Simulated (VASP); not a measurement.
Write the native input for VASP 6.6.1 that does the following.

- Task: single point
- Functional: PBE
- Potentials or basis: VASP PAW PBE potentials, release 64 (B, P)
- Cutoff: 520 eV
- k mesh: 10 × 10 × 10
- Occupations: gaussian, width 0.05 eV
- Spin: no spin polarisation
- Dipole correction: no
- Further INCAR settings: ALGO = Normal; EDIFF = 1e-07; NBANDS = 11

The structure of BP lies in POSCAR:

```
BP
1.0
   -0.0113450000      2.2690000000      2.2690000000
    2.2576550000      0.0000000000      2.2576550000
    2.2690000000      2.2690000000     -0.0113450000
B P
1 1
Direct
    0.0000000000      0.0000000000      0.0000000000
    0.7500000000      0.7500000000      0.7500000000
```

This cell differs from its parent crystal: strain -0.0100 x Voigt [0, 0, 0, 0, 1, 0].

These files were run (other wordings do the same):

INCAR

```
SYSTEM = BP
PREC = Accurate
ENCUT = 520
EDIFF = 1E-7
ISMEAR = 0
SIGMA = 0.05
LREAL = .FALSE.
LASPH = .TRUE.
NELM = 80
ALGO = Normal
ISIF = 2
LWAVE = .FALSE.
LCHARG = .FALSE.
GGA = PE
NBANDS = 11
```

KPOINTS

```
Automatic mesh
0
G
  10 10 10
  0 0 0
```

Potentials or basis: VASP PAW PBE potentials, release 64 (B, P).

Launch:

```console
$ cat potpaw_PBE.64/B/POTCAR potpaw_PBE.64/P/POTCAR > POTCAR
$ mpirun -np 1 vasp_std > vasp.out
```

It gave:

| Property | Result |
| --- | --- |
| Pressure | 0.9 GPa |
| Largest force | 0.073 eV/Å |
| Band gap on the k mesh | 1.22 eV, indirect (least direct gap 3.29 eV) |

Caveat: the cell differs from its parent crystal (strain -0.0100 x Voigt [0, 0, 0, 0, 1, 0]).

Wall time 84 s on 1 thread of AMD EPYC 7R13, on a shared host, peak memory 0.13 GiB.
